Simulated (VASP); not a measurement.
Input of a VASP 6.6.1 run:

File INCAR:

```
PREC     = Accurate       # precision mode
ENCUT    = 500            # plane-wave cutoff, eV
EDIFF    = 1E-7           # SCF threshold, eV
ISMEAR   = -1             # smearing method
SIGMA    = 0.1            # smearing width, eV
LREAL    = F              # projectors in reciprocal space
LASPH    = T              # aspherical terms in the spheres
NELM     = 120            # most SCF steps
ALGO     = Normal         # electronic algorithm
ISIF     = 3              # what is computed and relaxed
LWAVE    = F              # write WAVECAR
LCHARG   = F              # write CHGCAR
GGA      = CA             # functional
IBRION   = 2              # ionic algorithm
NSW      = 80             # ionic steps
EDIFFG   = -0.01          # ionic threshold
GGA_COMPAT= F            
NELMIN   = 4
```

File KPOINTS:

```
Automatic mesh
0
Gamma
  5 5 5
```

Contents of POSCAR:

```
Hf
1.0
    5.6361846402      0.0000000000      0.0000000000
    0.0000000000      5.6361846402      0.0000000000
    0.0000000000      0.0000000000      5.6361846402
Hf
8
Direct
    0.0000000000      0.0000000000      0.0000000000
    0.5000000000      0.5000000000      0.5000000000
    0.2500000000      0.0000000000      0.5000000000
    0.7500000000      0.0000000000      0.5000000000
    0.5000000000      0.2500000000      0.0000000000
    0.5000000000      0.7500000000      0.0000000000
    0.0000000000      0.5000000000      0.2500000000
    0.0000000000      0.5000000000      0.7500000000
```

Potentials or basis: VASP PAW LDA potentials, release 64 (Hf_pv).

Command:

```sh
$ cat potpaw_LDA.64/Hf_pv/POTCAR > POTCAR
$ mpirun -np 1 vasp_std > vasp.out
```

What does it give for the space group after relaxing (to 0.1 Å)?

Pm-3n (No. 223).

Estimate the relaxed cell.

a = 5.487 Å, b = 5.487 Å, c = 5.487 Å, α = 90.00°, β = 90.00°, γ = 90.00°.

Predict the band gap on the k mesh.

zero (bands 40 and 41 overlap by 0.57 eV).

Step by step:
| step | energy change (eV) | largest force (eV/Å) | pressure (GPa) | volume (Å³) |
| --- | --- | --- | --- | --- |
| 1 | 0.0000 | 0.0000 | -7.68 | 179.04 |
| 2 | 0.0222 | 0.0000 | 9.99 | 152.66 |
| 3 | -0.3492 | 0.0000 | -0.13 | 165.47 |
| 4 | -0.3493 | 0.0000 | 0.05 | 165.21 |

Caveat: spin-orbit coupling is left out, which moves the levels of the heavy elements.

The LDA cell relaxation behind this (8 atoms in its input) needed 5.2 min (wall time) on one MPI rank of Intel Xeon (Emerald Rapids). The host was shared with other jobs.
